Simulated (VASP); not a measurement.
Set up this calculation in VASP 6.6.1, as the native input.

```
Task                   : single point
Functional             : PBE
Potentials or basis    : VASP PAW PBE potentials, release 64 (Cs_sv, Cl)
Cutoff                 : 500 eV
k mesh                 : 6 × 6 × 6
Occupations            : gaussian, width 0.02 eV
Spin                   : no spin polarisation
Dipole correction      : no
Further INCAR settings : ALGO = Normal; EDIFF = 1e-06; NBANDS = 15
```

The structure of CsCl lies in POSCAR:

```
CsCl
1.0
    0.0000000000      3.4328853000      3.4328853000
    3.4328853000      0.0000000000      3.4328853000
    3.4328853000      3.4328853000      0.0000000000
Cs Cl
1 1
Direct
    0.0000000000      0.0000000000      0.0000000000
    0.5000000000      0.5000000000      0.5000000000
```

This cell differs from its parent crystal: strained.

One way to write it, as run:

INCAR

```
PREC = Accurate
ENCUT = 500
EDIFF = 1E-6
ISMEAR = 0
SIGMA = 0.02
LREAL = False
LASPH = True
NELM = 120
ALGO = Normal
ISIF = 2
LWAVE = False
LCHARG = False
GGA = PE
NBANDS = 15
GGA_COMPAT = False
```

KPOINTS

```
Automatic mesh
0
Gamma
  6 6 6
```

Potentials or basis: VASP PAW PBE potentials, release 64 (Cs_sv, Cl).

Launch:

```console
$ cat potpaw_PBE.64/Cs_sv/POTCAR potpaw_PBE.64/Cl/POTCAR > POTCAR
$ mpirun -np 1 vasp_std > vasp.out
```

It gave:

```json
{"Pressure": "1.4 GPa", "Band gap on the k mesh": "5.06 eV (least direct gap 5.13 eV)"}
```

Caveat: the cell differs from its parent crystal (strained); spin-orbit coupling is left out, which moves the levels of the heavy elements.

Run time: 39 s on 1 thread of Intel Xeon 8259CL, on a shared host, peak memory 0.18 GiB.
